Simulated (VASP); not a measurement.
Write the native input for VASP 6.6.1 that does the following.

* Task: single point
* Functional: LDA
* Potentials or basis: VASP PAW LDA potentials, release 64 (Si, O)
* Cutoff: 600 eV
* k mesh: 6 × 6 × 8
* Occupations: gaussian, width 0.02 eV
* Spin: no spin polarisation
* Dipole correction: no
* Further INCAR settings: ALGO = Normal; EDIFF = 1e-06; NBANDS = 25

The structure of SiO2 lies in POSCAR:

```
SiO2
1.0
    4.1549667428      0.0000000000      0.0000000000
    0.0000000000      4.1549667428      0.0000000000
    0.0000000000      0.0000000000      2.6613555789
Si O
2 4
Direct
    0.0000000000      0.0000000000      0.0000000000
    0.5000000000      0.5000000000      0.5000000000
    0.3055701908      0.3055701908      0.0000000000
    0.6944298092      0.6944298092      0.0000000000
    0.1944298092      0.8055701908      0.5000000000
    0.8055701908      0.1944298092      0.5000000000
```

The input as run:

INCAR

```
PREC = Accurate
ENCUT = 600
EDIFF = 1E-6
ISMEAR = 0
SIGMA = 0.02
LREAL = False
LASPH = True
NELM = 120
ALGO = Normal
ISIF = 2
LWAVE = False
LCHARG = False
NBANDS = 25
GGA_COMPAT = False
```

KPOINTS

```
regular mesh
0
Gamma
  6 6 8
```

Potentials or basis: VASP PAW LDA potentials, release 64 (Si, O).

Command:

```sh
$ cat potpaw_LDA.64/Si/POTCAR potpaw_LDA.64/O/POTCAR > POTCAR
$ mpirun -np 1 vasp_std > vasp.out
```

Results of the run:

The pressure is 0.6 GPa and the largest force is 0.034 eV/Å. The band gap on the k mesh is 5.82 eV.

It took 32 s on 1 thread of Intel Xeon 8481C, with other jobs on the host, peak memory 0.18 GiB.
